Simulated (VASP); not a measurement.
# TiCo (Pm-3m) in VASP: single point with PBE

Aim: the single point of TiCo with PBE.

Program: VASP 6.6.1. These are calculated values, not measurements. Logs are shortened: lines on timing, memory, paths and dates and some standing lists are left out, and cuts for length are marked.

### 1 The cell of the first run

Symmetry: Pm-3m, No. 221, cubic system. Conventional cell: a = 2.986 Å, b = 2.986 Å, c = 2.986 Å, α = 90.00°, β = 90.00°, γ = 90.00°. Ti (site symmetry m-3m) has 8 Co at 2.59 Å and 6 Ti at 2.99 Å within 3.4 Å. Co (site symmetry m-3m) has 8 Ti at 2.59 Å and 6 Co at 2.99 Å within 3.4 Å.

### 2 Single point, PBE

POSCAR

```
TiCo
1.0
    2.9861109900      0.0000000000      0.0000000000
    0.0000000000      2.9861109900      0.0000000000
    0.0000000000      0.0000000000      2.9861109900
Ti Co
1 1
Direct
    0.0000000000      0.0000000000      0.0000000000
    0.5000000000      0.5000000000      0.5000000000
```

INCAR.step1

```
  ALGO = Normal
  EDIFF = 1E-6
  ENCUT = 520
  GGA = PE
  ISIF = 2
  ISMEAR = -1
  LASPH = T
  LCHARG = T
  LMAXMIX = 4
  LREAL = F
  LWAVE = F
  NBANDS = 18
  NELM = 60
  PREC = Accurate
  SIGMA = 0.03
```

KPOINTS.step1

```
k-points
0
Gamma
  13 13 13
```

INCAR.step2

```
  ALGO = Normal
  EDIFF = 1E-6
  ENCUT = 520
  GGA = PE
  ICHARG = 11
  ISIF = 2
  ISMEAR = -5
  LASPH = T
  LCHARG = F
  LMAXMIX = 4
  LORBIT = 10
  LREAL = F
  LWAVE = F
  NEDOS = 1001
  NELM = 60
  PREC = Accurate
  SIGMA = 0.03
```

KPOINTS.step2

```
k-points
0
Gamma
  20 20 20
```

Potentials or basis: VASP PAW PBE potentials, release 64 (Ti_sv, Co).

On the command line:

```console
$ cat potpaw_PBE.64/Ti_sv/POTCAR potpaw_PBE.64/Co/POTCAR > POTCAR
$ cp INCAR.step1 INCAR
$ cp KPOINTS.step1 KPOINTS
$ mpirun -np 1 vasp_std > vasp.out
$ cp INCAR.step2 INCAR
$ cp KPOINTS.step2 KPOINTS
$ mpirun -np 1 vasp_std > vasp.out
```

OUTCAR:

```text
EDIFF = 1E-6
   ENCUT = 520
   GGA = PE
   ICHARG = 11
   ISIF = 2
   ISMEAR = -5
   LASPH = T
   LORBIT = 10
   LREAL = F
   NELM = 60
   PREC = Accurate

 ion  position               nearest neighbor table
   1  0.000  0.000  0.000-   2 2.59   2 2.59   2 2.59   2 2.59   2 2.59   2 2.59   2 2.59   2 2.59

   2  0.500  0.500  0.500-   1 2.59   1 2.59   1 2.59   1 2.59   1 2.59   1 2.59   1 2.59   1 2.59

  LATTYP: Found a simple cubic cell.
 ALAT       =     2.9861109900

  Lattice vectors:

 A1 = (   2.9861109900,   0.0000000000,   0.0000000000)
 A2 = (   0.0000000000,   2.9861109900,   0.0000000000)
 A3 = (   0.0000000000,   0.0000000000,   2.9861109900)

Analysis of symmetry for initial positions (statically):
=====================================================================
 Subroutine PRICEL returns:
 Original cell was already a primitive cell.

 Routine SETGRP: Setting up the symmetry group for a
 simple cubic supercell.

 Subroutine GETGRP returns: Found 48 space group operations
 (whereof 48 operations were pure point group operations)
 out of a pool of 48 trial point group operations.

The static configuration has the point symmetry O_h .

Analysis of symmetry for dynamics (positions and initial velocities):
=====================================================================
 Subroutine PRICEL returns:
 Original cell was already a primitive cell.

 Routine SETGRP: Setting up the symmetry group for a
 simple cubic supercell.

 Subroutine GETGRP returns: Found 48 space group operations
 (whereof 48 operations were pure point group operations)
 out of a pool of 48 trial point group operations.

The dynamic configuration has the point symmetry O_h .

 Subroutine INISYM returns: Found 48 space group operations
 (whereof 48 operations are pure point group operations),
 and found     1 'primitive' translations

----------------------------------------------------------------------------------------

                                     Primitive cell

  volume of cell :      26.6267

  direct lattice vectors                    reciprocal lattice vectors
     2.986110990  0.000000000  0.000000000     0.334883735  0.000000000  0.000000000
     0.000000000  2.986110990  0.000000000     0.000000000  0.334883735  0.000000000
     0.000000000  0.000000000  2.986110990     0.000000000  0.000000000  0.334883735

  length of vectors
     2.986110990  2.986110990  2.986110990     0.334883735  0.334883735  0.334883735

  position of ions in fractional coordinates (direct lattice)
[... 100 lines left out ...]
     AMIX     =   0.40;   BMIX     =  1.00
     AMIX_MAG =   1.60;   BMIX_MAG =  1.00
  volume/ion in A,a.u.               =      13.31        89.84
  Fermi-wavevector in a.u.,A,eV,Ry     =   1.512546  2.858298 31.127355  2.287796
  Thomas-Fermi vector in A             =   2.622456
   LORBIT       =     10    0 simple, 1 ext, 2 COOP (PROOUT), +10 PAW based schemes
   GGA     = PE    functional components
   LHFCALC =     F    Hartree Fock is set to
   AEXX    =    0.0000 exact exchange contribution
   IVDW    =     0    specifies the selected vdW correction
   LEPSILON=     F    determine dielectric tensor
   LRPA    =     F    only Hartree local field effects (RPA)
 non-spin polarized calculation
 Fermi weights with tetrahedron method with Bloechl corrections
  energy-cutoff  :      520.00
  volume of cell :       26.63
 maximum number of plane-waves:       739
 NGX is ok and might be reduce to    24

 number of electron      20.9999983 magnetization

 Free energy of the ion-electron system (eV)
  ---------------------------------------------------
  ext. energy  EPLUGINS =         0.00000000
  ---------------------------------------------------
  free energy    TOTEN  =       -15.63363105 eV

  energy without entropy =      -15.63363105  energy(sigma->0) =      -15.63363105

 E-fermi :   9.9104     XC(G=0): -12.5725

 val. band max:        9.9213269703   @ k =   0.4500   0.4500   0.1500
 cond. band min:       9.8831205743   @ k =   0.4500   0.1500   0.0500
 fundamental gap:     -0.0382063960
 Fermi energy:         9.9104415618

 k-point     1 :       0.0000    0.0000    0.0000
  band No.  band energies     occupation
      1     -47.3172      2.00000
      2     -23.4075      2.00000
      3     -23.4075      2.00000
      4     -23.4075      2.00000
      5       2.2462      2.00000
      6       6.1725      2.00000
      7       6.1725      2.00000
      8       8.4642      2.00000
      9       8.4642      2.00000
     10       8.4642      2.00000
     11      10.6741      0.00000
     12      10.6741      0.00000
     13      12.5933      0.00000
     14      12.5933      0.00000
[... 377 lines left out ...]
      1     -47.3033      2.00000
      2     -23.5090      2.00000
      3     -23.4279      2.00000
      4     -23.3976      2.00000
      5       3.1970      2.00000
      6       6.5486      2.00000
      7       6.6036      2.00000
      8       8.3012      2.00000
      9       8.3764      2.00000
     10       8.6711      2.00000
     11      10.3466      0.00000
     12      10.7423      0.00000
     13      11.4961      0.00000
     14      11.5985      0.00000

 [... further k-points ...]

------------------------ aborting loop because EDIFF is reached ----------------------------------------

  FORCE on cell =-STRESS in cart. coord.  units (eV):
  Direction    XX          YY          ZZ          XY          YZ          ZX
  --------------------------------------------------------------------------------------
  -------------------------------------------------------------------------------------
  Total       -0.4876579     -0.4876579     -0.4876579      0.0000000      0.0000000     -0.0000000
  in kB      -29.3432374    -29.3432374    -29.3432374      0.0000000      0.0000000     -0.0000000
  external PRESSURE =     -29.3432374 kB  Pullay stress =       0.0000000 kB

 VOLUME and BASIS-vectors are now :
 -----------------------------------------------------------------------------
  energy-cutoff  :      520.00
  volume of cell :       26.63
      direct lattice vectors                 reciprocal lattice vectors
     2.986110990  0.000000000  0.000000000     0.334883735  0.000000000  0.000000000
     0.000000000  2.986110990  0.000000000     0.000000000  0.334883735  0.000000000
     0.000000000  0.000000000  2.986110990     0.000000000  0.000000000  0.334883735

 POSITION                                       TOTAL-FORCE (eV/Angst)
 -----------------------------------------------------------------------------------
      0.00000      0.00000      0.00000         0.000000      0.000000      0.000000
      1.49306      1.49306      1.49306         0.000000      0.000000      0.000000
 -----------------------------------------------------------------------------------
    total drift:                                0.000000      0.000000     -0.000000

  FREE ENERGIE OF THE ION-ELECTRON SYSTEM (eV)
  ---------------------------------------------------
  free  energy   TOTEN  =       -15.6336310477 eV

  energy  without entropy=      -15.6336310477  energy(sigma->0) =      -15.63363105

 total charge

# of ion       s       p       d       tot
------------------------------------------
    1        2.247   6.177   1.855  10.278
    2        0.520   0.440   7.348   8.309
--------------------------------------------------
tot          2.767   6.617   9.203  18.587
```

OUTCAR.step1:

```text
EDIFF = 1E-6
   ENCUT = 520
   GGA = PE
   ISIF = 2
   ISMEAR = -1
[... 726 lines left out ...]
 -----------------------------------------------------------------------------------
      0.00000      0.00000      0.00000         0.000000      0.000000      0.000000
      1.49306      1.49306      1.49306         0.000000      0.000000      0.000000
 -----------------------------------------------------------------------------------
    total drift:                                0.000000      0.000000     -0.000000

  FREE ENERGIE OF THE ION-ELECTRON SYSTEM (eV)
  ---------------------------------------------------
  free  energy   TOTEN  =       -15.6390175711 eV

  energy  without entropy=      -15.6311700721  energy(sigma->0) =      -15.63509382
```

OSZICAR.step1:

```text
N       E                     dE             d eps       ncg     rms          rms(c)
DAV:   1     0.158304456516E+03    0.15830E+03   -0.10084E+04  3032   0.146E+03
DAV:   2    -0.878904331843E+01   -0.16709E+03   -0.16149E+03  3052   0.342E+02
DAV:   3    -0.177118347723E+02   -0.89228E+01   -0.87993E+01  3868   0.873E+01
DAV:   4    -0.179831248342E+02   -0.27129E+00   -0.27041E+00  3638   0.130E+01
DAV:   5    -0.179919020833E+02   -0.87772E-02   -0.87761E-02  3656   0.224E+00    0.129E+01
DAV:   6    -0.160273349005E+02    0.19646E+01   -0.97620E+00  3250   0.432E+01    0.616E+00
DAV:   7    -0.187547856010E+02   -0.27275E+01   -0.21526E+01  3872   0.398E+01    0.245E+01
DAV:   8    -0.156337067594E+02    0.31211E+01   -0.14849E+01  3828   0.326E+01    0.179E+00
DAV:   9    -0.156643815994E+02   -0.30675E-01   -0.25293E-01  3518   0.445E+00    0.211E+00
DAV:  10    -0.156398837936E+02    0.24498E-01   -0.84228E-02  4064   0.334E+00    0.437E-01
DAV:  11    -0.156395630866E+02    0.32071E-03   -0.31134E-03  3440   0.638E-01    0.290E-01
DAV:  12    -0.156390395000E+02    0.52359E-03   -0.15427E-03  4216   0.295E-01    0.630E-02
DAV:  13    -0.156390253989E+02    0.14101E-04   -0.60508E-05  3302   0.631E-02    0.344E-02
DAV:  14    -0.156390179995E+02    0.73994E-05   -0.29765E-05  3352   0.566E-02    0.525E-03
DAV:  15    -0.156390175711E+02    0.42847E-06   -0.13257E-06  2372   0.113E-02
   1 F= -.15639018E+02 E0= -.15635094E+02  d E =-.784750E-02
```

Run time: 1.9 min. Hardware: 1 thread of Intel Xeon 8259CL, shared host; peak memory 0.24 GiB.

What came out:

| Item | Value |
| --- | --- |
| Valence electrons inside the program's atomic spheres | Ti 10.28; Co 8.31 |

Caveat: the run has no spin polarisation.
